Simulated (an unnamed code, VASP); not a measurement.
# One calculation of Pt, two programs

```
Pt
1.0
     2.81580    0.00000    0.00000
    -1.40790    2.43855    0.00000
     0.00000    0.00000    4.56159
Pt
2
Direct
  0.33333 0.66667 0.25000
  0.66667 0.33333 0.75000
```

Alike in both runs: task relaxation of cell and atoms; functional PBE; k mesh 15 × 15 × 8; occupations fermi-dirac, width 0.05 eV; no spin polarisation.

|  | VASP | unnamed code |
| --- | --- | --- |
| version | VASP 6.6.1 | unnamed code |
| potentials or method | VASP PAW PBE potentials, release 64 (Pt) | PAW with the unnamed code's default frozen-core files, scalar-relativistic |
| plane-wave cutoff (eV) | 600 | 420 |
| valence electrons in the cell | 20 | 36 |

|  | VASP | unnamed code | unnamed code less VASP |
| --- | --- | --- | --- |
| relaxed volume (Å³/atom) | 15.73 | 15.76 | +0.026 |
| relaxed length of the cell vector where the two differ most in proportion (Å) | 4.773 | 4.779 | +0.0060 |

VASP's potentials hold 20 valence electrons a cell and the unnamed code's 36, so a difference there can come from the potentials and not from the codes.

Spin-orbit coupling is off throughout.

How long it took:

|  | VASP | unnamed code |
| --- | --- | --- |
| wall time | not given | 15 s |
| run on | 1 core | 1 thread |
| processor | Intel Xeon 6975P-C (Granite Rapids) | AMD EPYC 7R43 (Zen 3) |
| launch command | `mpirun -np 1 vasp_std > vasp.out` | `dft run input.yaml --threads 1 --pin off --max-ram 2048MiB --backend cpu --events-out ev --progress --plain --runs-dir out` |

Each time is that of a single run on a host shared with other jobs, which can slow it. The unnamed code's time covers its whole relaxation, of 6 steps. The unnamed code was a development build. These times show the scale of the cost.
